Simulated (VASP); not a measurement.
Here is a VASP 6.6.1 calculation.

Contents of INCAR:

```
SYSTEM = MgSe
PREC     = Accurate       ! precision mode
ENCUT    = 600            ! plane-wave cutoff, eV
EDIFF    = 1E-6           ! SCF threshold, eV
ISMEAR   = 0              ! smearing method
SIGMA    = 0.01           ! smearing width, eV
LREAL    = .FALSE.        ! projectors in reciprocal space
LASPH    = .TRUE.         ! aspherical terms in the spheres
NELM     = 120            ! most SCF steps
ALGO     = Normal         ! electronic algorithm
ISIF     = 2              ! what is computed and relaxed
LWAVE    = .FALSE.        ! write WAVECAR
LCHARG   = .FALSE.        ! write CHGCAR
GGA      = PS             ! functional
NBANDS   = 16             ! bands
GGA_COMPAT= .FALSE.
```

File KPOINTS:

```
Automatic mesh
0
G
  6 6 4
  0 0 0
```

POSCAR

```
MgSe
1.0
    4.2405960488      0.0000000000      0.0000000000
   -2.1202980244      3.6724639054      0.0000000000
    0.0000000000      0.0000000000      6.8186262895
Mg Se
2 2
Direct
    0.6666666667      0.3333333333      0.4976557326
    0.3333333333      0.6666666667      0.9976557326
    0.6666666667      0.3333333333      0.8773442674
    0.3333333333      0.6666666667      0.3773442674
```

Potentials or basis: VASP PAW PBE potentials, release 64 (Mg, Se).

Run with:

```sh
$ cat potpaw_PBE.64/Mg/POTCAR potpaw_PBE.64/Se/POTCAR > POTCAR
$ mpirun -np 1 vasp_std > vasp.out
```

Question: Estimate the pressure.

Answer: -0.7 GPa.

Question: Estimate the band gap on the k mesh.

Answer: 2.46 eV.

Caveat: the PAW data sets were made with another functional, which shifts forces and pressure a little.

Timing: the PBEsol single point behind this (4 atoms in its input) took 19 s (wall time) on one MPI rank of Intel Xeon 6975P-C (Granite Rapids). The host was shared with other jobs.
